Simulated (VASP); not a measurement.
# GeSO in VASP: settings compared

Aim: see how the results for GeSO move with the level of theory and the settings. Levels: PBE, r2SCAN. Tasks: single point.

Program: VASP 6.6.1. These are calculated values, not measurements. Logs are shortened: lines on timing, memory, paths and dates and some standing lists are left out, and cuts for length are marked.

## 1. The cell of the first run

The cell holds a slab with vacuum, 3 atoms: a = 3.316 Å, b = 3.316 Å, c = 28.653 Å, α = 90.00°, β = 90.00°, γ = 120.00°.

## 2. Single point, PBE (strain +5.0%)

Contents of INCAR:

```
ALGO     = Normal         # electronic algorithm
DIPOL    = 0.5 0.5 0.314
EDIFF    = 1E-6           # SCF threshold, eV
ENCUT    = 520            # plane-wave cutoff, eV
GGA      = PE             # functional
IDIPOL   = 3            
ISIF     = 2              # what is computed and relaxed
ISMEAR   = -1             # smearing method
LASPH    = True           # aspherical terms in the spheres
LCHARG   = False          # write CHGCAR
LDIPOL   = True         
LREAL    = False          # projectors in reciprocal space
LWAVE    = False          # write WAVECAR
NBANDS   = 20             # bands
NELM     = 80             # most SCF steps
PREC     = Accurate       # precision mode
SIGMA    = 0.02           # smearing width, eV
```

Contents of KPOINTS:

```
k-points
0
Gamma
  12 12 1
```

Contents of POSCAR:

```
GeSO
1.0
    3.3160423625      0.0000000000      0.0000000000
   -1.6580211813      2.8717769260      0.0000000000
    0.0000000000      0.0000000000     28.6526853976
Ge O S
1 1 1
Direct
    0.0000000000      0.0000000000      0.3200057859
    0.3333333333      0.6666666667      0.3498149897
    0.6666666667      0.3333333333      0.2724992765
```

Potentials or basis: VASP PAW PBE potentials, release 64 (Ge_d, O, S).

The run is started by

```sh
$ cat potpaw_PBE.64/Ge_d/POTCAR potpaw_PBE.64/O/POTCAR potpaw_PBE.64/S/POTCAR > POTCAR
$ mpirun -np 1 vasp_std > vasp.out
```

OUTCAR:

```text
EDIFF = 1E-6
   ENCUT = 520
   GGA = PE
   ISIF = 2
   ISMEAR = -1
   LASPH = True
   LREAL = False
   NELM = 80
   PREC = Accurate

 ion  position               nearest neighbor table
   1  0.000  0.000  0.320-   2 2.10   2 2.10   2 2.10   3 2.35   3 2.35   3 2.35
   2  0.333  0.667  0.350-   1 2.10   1 2.10   1 2.10
   3  0.667  0.333  0.272-   1 2.35   1 2.35   1 2.35

  LATTYP: Found a hexagonal cell.
 ALAT       =     3.3160423625
 C/A-ratio  =     8.6406270685

  Lattice vectors:

 A1 = (   3.3160423625,   0.0000000000,   0.0000000000)
 A2 = (  -1.6580211813,   2.8717769260,   0.0000000000)
 A3 = (   0.0000000000,   0.0000000000,  28.6526853976)

Analysis of symmetry for initial positions (statically):
=====================================================================
 Subroutine PRICEL returns:
 Original cell was already a primitive cell.

 Routine SETGRP: Setting up the symmetry group for a
 hexagonal supercell.

 Subroutine GETGRP returns: Found  6 space group operations
 (whereof  6 operations were pure point group operations)
 out of a pool of 24 trial point group operations.

The static configuration has the point symmetry C_3v.

Analysis of symmetry for dynamics (positions and initial velocities):
=====================================================================
 Subroutine PRICEL returns:
 Original cell was already a primitive cell.

 Routine SETGRP: Setting up the symmetry group for a
 hexagonal supercell.

 Subroutine GETGRP returns: Found  6 space group operations
 (whereof  6 operations were pure point group operations)
 out of a pool of 24 trial point group operations.

The dynamic configuration has the point symmetry C_3v.

 Subroutine INISYM returns: Found  6 space group operations
 (whereof  6 operations are pure point group operations),
 and found     1 'primitive' translations

----------------------------------------------------------------------------------------

                                     Primitive cell

  volume of cell :     272.8576

  direct lattice vectors                    reciprocal lattice vectors
     3.316042363  0.000000000  0.000000000     0.301564302  0.174108231  0.000000000
    -1.658021181  2.871776926  0.000000000     0.000000000  0.348216462  0.000000000
     0.000000000  0.000000000 28.652685398     0.000000000  0.000000000  0.034900743

  length of vectors
     3.316042363  3.316042363 28.652685398     0.348216462  0.348216462  0.034900743

[... 79 lines left out ...]
   NSW    =      0    number of steps for IOM
   IBRION =     -1    ionic relax: 0-MD 1-quasi-New 2-CG
   NFREE  =      0    steps in history (QN), initial steepest desc. (CG)
   ISIF   =      2    stress and relaxation
   ISYM   =      2    0-nonsym 1-usesym 2-fastsym
   POTIM  = 0.5000    time-step for ionic-motion
   TEBEG  =    0.0;   TEEND  =   0.0 temperature during run
   PSTRESS=    0.0 pullay stress
   NELECT =      26.0000    total number of electrons
   NUPDOWN=      -1.0000    fix difference up-down
   EMIN   =  10.00;   EMAX   =-10.00  energy-range for DOS
   EFERMI =   0.00;   METHOD = LEGACY
   ISMEAR =    -1;   SIGMA  =   0.02  broadening in eV -4-tet -1-fermi 0-gaus
   EFERMI_NEDOS =   21; number of points for ismear=-14 and -15
   IALGO  =     38    algorithm
   IMIX   =      4    mixing-type and parameters
     AMIX     =   0.40;   BMIX     =  1.00
     AMIX_MAG =   1.60;   BMIX_MAG =  1.00
  volume/ion in A,a.u.               =      90.95       613.78
  Fermi-wavevector in a.u.,A,eV,Ry     =   0.747746  1.413034  7.607338  0.559124
  Thomas-Fermi vector in A             =   1.843872
   LORBIT       =      0    0 simple, 1 ext, 2 COOP (PROOUT), +10 PAW based schemes
   GGA     = PE    functional components
   LHFCALC =     F    Hartree Fock is set to
   AEXX    =    0.0000 exact exchange contribution
   IVDW    =     0    specifies the selected vdW correction
   LEPSILON=     F    determine dielectric tensor
   LRPA    =     F    only Hartree local field effects (RPA)
 non-spin polarized calculation
  energy-cutoff  :      520.00
  volume of cell :      272.86
 maximum number of plane-waves:      7391
 NGX is ok and might be reduce to    28
   NGX = 13   NGY = 13   NGZ =107

 number of electron      26.0000006 magnetization

 dipolmoment           0.000000      0.000000      0.040619 electrons x Angstroem

 Free energy of the ion-electron system (eV)
  ---------------------------------------------------
  ext. energy  EPLUGINS =         0.00000000
  ---------------------------------------------------
  free energy    TOTEN  =       -15.25557827 eV

  energy without entropy =      -15.25557827  energy(sigma->0) =      -15.25557827

 E-fermi :  -4.4248     XC(G=0):  -2.1334

 val. band max:       -4.9314026085   @ k =   0.0000   0.0000   0.0000
 cond. band min:      -3.8888574838   @ k =   0.0000   0.0000   0.0000
 fundamental gap:      1.0425451247
 Fermi energy:        -4.4248088402

 k-point     1 :       0.0000    0.0000    0.0000
  band No.  band energies     occupation
      1     -29.4680      2.00000
      2     -29.4478      2.00000
      3     -29.4478      2.00000
      4     -29.4102      2.00000
      5     -29.4102      2.00000
      6     -23.1187      2.00000
[... 426 lines left out ...]
     19       6.2228      0.00000
     20       6.2376      0.00000

------------------------ aborting loop because EDIFF is reached ----------------------------------------

 vacuum level on the upper side and lower side of the slab       (xc-potential included)         0.371        -0.386

  FORCE on cell =-STRESS in cart. coord.  units (eV):
  Direction    XX          YY          ZZ          XY          YZ          ZX
  --------------------------------------------------------------------------------------
  -------------------------------------------------------------------------------------
  Total       -1.9949680     -1.9949680      0.7295759      0.0000000      0.0000000     -0.0000000
  in kB      -11.7141403    -11.7141403      4.2839558      0.0000000      0.0000000     -0.0000000
  external PRESSURE =      -6.3814416 kB  Pullay stress =       0.0000000 kB

 VOLUME and BASIS-vectors are now :
 -----------------------------------------------------------------------------
  energy-cutoff  :      520.00
  volume of cell :      272.86
      direct lattice vectors                 reciprocal lattice vectors
     3.316042363  0.000000000  0.000000000     0.301564302  0.174108231  0.000000000
    -1.658021181  2.871776926  0.000000000     0.000000000  0.348216462  0.000000000
     0.000000000  0.000000000 28.652685398     0.000000000  0.000000000  0.034900743

 POSITION                                       TOTAL-FORCE (eV/Angst)
 -----------------------------------------------------------------------------------
      0.00000      0.00000      9.16903        -0.000000      0.000000      0.049628
     -0.00000      1.91452     10.02314         0.000000     -0.000000      0.316806
      1.65802      0.95726      7.80784         0.000000     -0.000000     -0.366434
 -----------------------------------------------------------------------------------
    total drift:                               -0.000000     -0.000000      0.001797

  FREE ENERGIE OF THE ION-ELECTRON SYSTEM (eV)
  ---------------------------------------------------
  free  energy   TOTEN  =       -15.2555782737 eV

  energy  without entropy=      -15.2555782737  energy(sigma->0) =      -15.25557827

 vacuum level on the upper side and lower side of the slab         2.224         1.451
```

OSZICAR:

```text
N       E                     dE             d eps       ncg     rms          rms(c)
DAV:   1     0.226034893465E+03    0.22603E+03   -0.11456E+04   812   0.126E+03
DAV:   2     0.203616101530E+02   -0.20567E+03   -0.19591E+03  1004   0.285E+02
DAV:   3    -0.155426449479E+02   -0.35904E+02   -0.35745E+02  1000   0.130E+02
DAV:   4    -0.168882049754E+02   -0.13456E+01   -0.13435E+01  1128   0.314E+01
[... 14 lines left out ...]
DAV:  19    -0.152555691990E+02   -0.57149E-05   -0.18053E-07   840   0.216E-03    0.721E-04
DAV:  20    -0.152555744916E+02   -0.52925E-05   -0.11995E-07   848   0.238E-03    0.574E-04
DAV:  21    -0.152555769587E+02   -0.24671E-05   -0.51608E-08   804   0.114E-03    0.218E-04
DAV:  22    -0.152555780540E+02   -0.10954E-05   -0.19714E-08   836   0.822E-04    0.306E-04
DAV:  23    -0.152555782737E+02   -0.21966E-06   -0.20619E-09   796   0.612E-04
   1 F= -.15255578E+02 E0= -.15255578E+02  d E =-.215353E-12
```

It took 2 min on 1 thread of Intel Xeon 6975P-C (Granite Rapids), shared host; peak memory 0.47 GiB.

What came out:

```yaml
Free_energy: -15.2556 eV
Largest_force: 0.366 eV/Å
Band_gap_on_the_k_mesh: 1.04 eV
```

Forces in eV/Å, atoms in the order of the input:
```
Ge   0.000  0.000  0.050
O    0.000  0.000  0.317
S    0.000  0.000 -0.366
```

Levels at points of the mesh, in eV from the valence-band top:
```csv
k point,band 9,band 10,band 11,band 12,band 13,band 14,band 15,band 16,band 17,band 18
"(0.00, 0.00, 0.00)",-2.53,-2.53,-1.11,0.00,0.00,1.04,4.72,6.04,6.30,6.30
"(0.50, 0.00, 0.00)",-5.24,-3.86,-2.09,-0.89,-0.60,1.53,5.33,7.36,8.20,8.28
```

Caveat: the cell differs from its parent crystal (strain +5.0%).

## 3. Single point, r2SCAN

This run uses another cell than the first one.

Contents of POSCAR:

```
GeSO
1.0
    3.1581355834      0.0000000000      0.0000000000
   -1.5790677917      2.7350256438      0.0000000000
    0.0000000000      0.0000000000     28.6526853976
Ge O S
1 1 1
Direct
    0.0000000000      0.0000000000      0.3200238484
    0.3333333333      0.6666666667      0.3516694104
    0.6666666667      0.3333333333      0.2706267934
```

Contents of INCAR.step1:

```
PREC     = Accurate       # precision mode
ENCUT    = 520            # plane-wave cutoff, eV
ISMEAR   = 0              # smearing method
SIGMA    = 0.01           # smearing width, eV
LREAL    = False          # projectors in reciprocal space
LASPH    = True           # aspherical terms in the spheres
NELM     = 60             # most SCF steps
LDIPOL   = True         
IDIPOL   = 3            
DIPOL    = 0.5 0.5 0.314
NBANDS   = 20             # bands
GGA      = PE             # functional
ALGO     = Normal         # electronic algorithm
EDIFF    = 1E-4           # SCF threshold, eV
LWAVE    = True           # write WAVECAR
LCHARG   = False          # write CHGCAR
```

Contents of INCAR.step2:

```
PREC     = Accurate       # precision mode
ENCUT    = 520            # plane-wave cutoff, eV
EDIFF    = 1E-7           # SCF threshold, eV
ISMEAR   = 0              # smearing method
SIGMA    = 0.01           # smearing width, eV
LREAL    = False          # projectors in reciprocal space
LASPH    = True           # aspherical terms in the spheres
NELM     = 60             # most SCF steps
ALGO     = Normal         # electronic algorithm
ISIF     = 2              # what is computed and relaxed
LWAVE    = False          # write WAVECAR
LCHARG   = False          # write CHGCAR
LDIPOL   = True         
IDIPOL   = 3            
DIPOL    = 0.5 0.5 0.314
METAGGA  = R2SCAN         # meta-GGA
LMIXTAU  = True         
NBANDS   = 20             # bands
ISTART   = 1
```

Contents of KPOINTS:

```
regular mesh
0
Gamma
  12 12 1
```

Potentials or basis: VASP PAW PBE potentials, release 64 (Ge_d, O, S).

The run is started by

```sh
$ cat potpaw_PBE.64/Ge_d/POTCAR potpaw_PBE.64/O/POTCAR potpaw_PBE.64/S/POTCAR > POTCAR
$ cp INCAR.step1 INCAR
$ mpirun -np 1 vasp_std > vasp.out
$ cp INCAR.step2 INCAR
$ mpirun -np 1 vasp_std > vasp.out
```

Wall time 5.1 min (1 thread of Intel Xeon 6975P-C (Granite Rapids), shared host); peak memory 0.44 GiB.

It converged, with:

| Property | Result |
| --- | --- |
| Free energy | -29.7871 eV |
| Largest force | 0.038 eV/Å |
| Band gap on the k mesh | 1.03 eV |

Forces on the atoms (eV/Å):
```
Ge   0.000  0.000 -0.038
O    0.000  0.000  0.034
S    0.000  0.000  0.004
```

Levels at points of the mesh, in eV from the valence-band top:
```csv
k point,band 9,band 10,band 11,band 12,band 13,band 14,band 15,band 16,band 17,band 18
"(0.00, 0.00, 0.00)",-3.57,-3.57,-2.30,0.00,0.00,1.03,5.77,5.95,6.31,6.71
"(0.50, 0.00, 0.00)",-6.75,-4.89,-3.45,-1.90,-1.16,1.31,5.61,7.16,8.01,8.47
```

Caveat: the PAW data sets were made with another functional, which shifts forces and pressure a little.
